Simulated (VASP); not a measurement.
Zr:

```
Zr
1.0
     2.92959    0.00000    0.00000
     0.00000    2.92959    0.00000
     0.00000    0.00000    2.92959
Zr
1
Direct
  0.00000 0.00000 0.00000
```

This isn't the form of Zr at room conditions, which is hcp.

| Item | Value |
| --- | --- |
| Program | VASP 6.6.1 |
| Task | relaxation of cell and atoms |
| Functional | PBEsol |
| Potentials or basis | VASP PAW PBE potentials, release 64 (Zr_sv) |
| Cutoff | 500 eV |
| k mesh | 11 × 11 × 11 |
| Occupations | fermi-dirac, width 0.1 eV |
| Spin | no spin polarisation |

At the start: pressure -4.3 GPa; volume 25.14 Å³/atom.

Task: Where does the relaxation end?

Result: Over 3 steps the energy falls by 22.8 meV/atom and the volume is 23.53 Å³/atom (-6.4 %); space group Pm-3m (No. 221, to 0.1 Å) before and after.

Step by step:
| step | energy change (eV) | largest force (eV/Å) | pressure (GPa) | volume (Å³) |
| --- | --- | --- | --- | --- |
| 1 | 0.0000 | 0.0000 | -4.30 | 25.14 |
| 2 | -0.0170 | 0.0000 | 2.53 | 22.77 |
| 3 | -0.0228 | 0.0000 | 0.00 | 23.53 |

Final structure:
```
Zr
1.0
     2.86538    0.00000    0.00000
     0.00000    2.86538    0.00000
     0.00000    0.00000    2.86538
Zr
1
Direct
  0.00000 0.00000 0.00000
```

Caveat: the PAW data sets were made with another functional, which shifts forces and pressure a little.

Run time: the PBEsol cell relaxation behind this needed 30 s of wall time on one MPI rank of Intel Xeon 8481C. Launch command: `mpirun -np 1 vasp_std > vasp.out`. The host was shared with other jobs, which can slow a run.
